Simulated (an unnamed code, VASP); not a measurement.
**One calculation of CaO, two programs**

```
Ca O
1.0
     2.90321    0.00000    0.00000
     0.00000    2.90321    0.00000
     0.00000    0.00000    2.90321
Ca O
1 1
Direct
  0.00000 0.00000 0.00000
  0.50000 0.50000 0.50000
```

Alike in both runs: task single point; functional PBE0; k mesh 6 × 6 × 6; no spin polarisation.

|  | VASP | unnamed code |
| --- | --- | --- |
| version | VASP 6.6.1 | unnamed code |
| potentials or method | VASP PAW PBE potentials, release 64 (Ca_sv, O) | plane waves, PAW |
| plane-wave cutoff (eV) | 520 | 420 |
| occupations | gaussian, width 0.01 eV | fixed |
| valence electrons in the cell | 16 | 16 |

```csv
,VASP,unnamed code,unnamed code less VASP
gap on the k mesh at the Fermi level (eV),5.23,5.23,-0.003
pressure (GPa),1.1,0.4,-0.75
```

The unnamed code's warnings: stress exchange threshold loose, stress scf threshold loose.

Time and hardware:

|  | VASP | unnamed code |
| --- | --- | --- |
| wall time | not given | 17 s |
| run on | 1 core | 2 threads |
| processor | Intel Xeon 8259CL | Arm Neoverse V1 |
| launch command | `mpirun -np 1 vasp_std > vasp.out` | `dft run input.yaml --threads 2 --pin off --max-ram 2211MiB --backend cpu --events-out ev --progress --plain --runs-dir out` |

Each run was timed once on a shared host, so it is rough. A run may also have computed things that aren't shown. The unnamed code was a development build.
